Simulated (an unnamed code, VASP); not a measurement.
# CaO: VASP beside the unnamed code

POSCAR

```
CaO
1.0
    2.8169836585      0.0000000000      0.0000000000
    0.0000000000      2.9032089648      0.0000000000
    0.0000000000      0.0000000000      2.9032089648
Ca O
1 1
Direct
    0.0000000000      0.0000000000      0.0000000000
    0.5000000000      0.5000000000      0.5000000000
```

Contents of INCAR.step1:

```
PREC = Accurate
ENCUT = 520
ISMEAR = 0
SIGMA = 0.01
LREAL = F
LASPH = T
NELM = 80
NBANDS = 15
GGA = PE
ALGO = Normal
EDIFF = 1E-4
LWAVE = T
LCHARG = F
```

INCAR.step2

```
PREC = Accurate
ENCUT = 520
EDIFF = 1E-6
ISMEAR = 0
SIGMA = 0.01
LREAL = F
LASPH = T
NELM = 80
ALGO = Normal
ISIF = 2
LWAVE = F
LCHARG = F
METAGGA = R2SCAN
LMIXTAU = T
NBANDS = 15
ISTART = 1
```

File KPOINTS:

```
regular mesh
0
Gamma
  8 8 8
```

Input for the unnamed code:

```yaml
crystal:
  lattice:
    - [2.8169836585, 0.0, 0.0]
    - [0.0, 2.9032089648, 0.0]
    - [0.0, 0.0, 2.9032089648]
  atoms:
    - { symbol: Ca, position: [0.0, 0.0, 0.0] }
    - { symbol: O, position: [0.5, 0.5, 0.5] }
kpoints:
  mp_grid: { grid: [8, 8, 8] }
  band_path:
    path: [[0.0, 0.0, 0.0], [0.0, 0.5, 0.0], [0.5, 0.5, 0.0], [0.5, 0.5, 0.5]]
    npoints: 1
hamiltonian:
  xc: r2scan
scf:
  occupations: { method: fixed }
  n_extra_bands: 4
output:
  forces: true
  stress: true
  eigenvalues: true
```

Change from the starting cell: uniaxial_x strain -3.0%.

Alike in both runs: task single point; functional r2SCAN; k mesh 8 × 8 × 8; no spin polarisation.

|  | VASP | unnamed code |
| --- | --- | --- |
| version | VASP 6.6.1 | unnamed code |
| potentials or method | VASP PAW PBE potentials, release 64 (Ca_sv, O) | plane waves, PAW |
| plane-wave cutoff (eV) | 520 | 500 |
| occupations | gaussian, width 0.01 eV | fixed |
| valence electrons in the cell | 16 | 16 |

|  | VASP | unnamed code | unnamed code less VASP |
| --- | --- | --- | --- |
| gap on the k mesh at the Fermi level (eV) | 3.07 | 3.07 | -0.001 |
| pressure (GPa) | 5.1 | 3.9 | -1.21 |
| traceless stress, the component that is largest in VASP (GPa) | 8.39 | 8.39 | -0.008 |

VASP's potentials were made for PBE, not for r2SCAN.
